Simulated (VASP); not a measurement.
Set up this calculation in VASP 6.6.1, as the native input.

* Task: electric field gradients
* Functional: PBEsol
* Potentials or basis: VASP PAW PBE potentials, release 64 (Os)
* Cutoff: 520 eV
* k mesh: 14 × 14 × 14
* Occupations: fermi-dirac, width 0.05 eV
* Spin: no spin polarisation
* Dipole correction: no
* Further INCAR settings: ALGO = Normal; EDIFF = 1e-08; NBANDS = 10

The structure of Os lies in POSCAR:

```
Os
1.0
    0.0000000000      1.9450000000      1.9839000000
    1.9450000000      0.0000000000      1.9839000000
    1.9450000000      1.9450000000      0.0000000000
Os
1
Direct
    0.0000000000      0.0000000000      0.0000000000
```

This cell differs from its parent crystal: zz strain of +2 %.

One way to write it, as run:

INCAR

```
ALGO = Normal ; EDIFF = 1E-8
ENCUT = 520 ; GGA = PS
GGA_COMPAT = False ; ISIF = 2
ISMEAR = -1 ; LASPH = True
LCHARG = False ; LEFG = True
LREAL = False ; LWAVE = False
NBANDS = 10 ; NELM = 120
PREC = Accurate ; SIGMA = 0.05
```

KPOINTS

```
k-points
0
Gamma
  14 14 14
```

Potentials or basis: VASP PAW PBE potentials, release 64 (Os).

Run with:

```console
$ cat potpaw_PBE.64/Os/POTCAR > POTCAR
$ mpirun -np 1 vasp_std > vasp.out
```

Results of the run:

```
Pressure                                : -26.2 GPa
Band gap on the k mesh                  : zero (bands 4 and 5 overlap by 3.53 eV)
Largest electric field gradient by atom : Os +4.6 V/Å²
```

Caveat: the cell differs from its parent crystal (zz strain of +2 %); the stress differs along the axes, from -30 to -24 GPa; without QUAD_EFG the Cq values of the log hold for a quadrupole moment of 1 mb, not for the nuclei; the PAW data sets were made with another functional, which shifts forces and pressure a little; spin-orbit coupling is left out, which moves the levels of the heavy elements.

It took 18 s on 1 thread of Intel Xeon 8481C, on a shared host, peak memory 0.16 GiB.
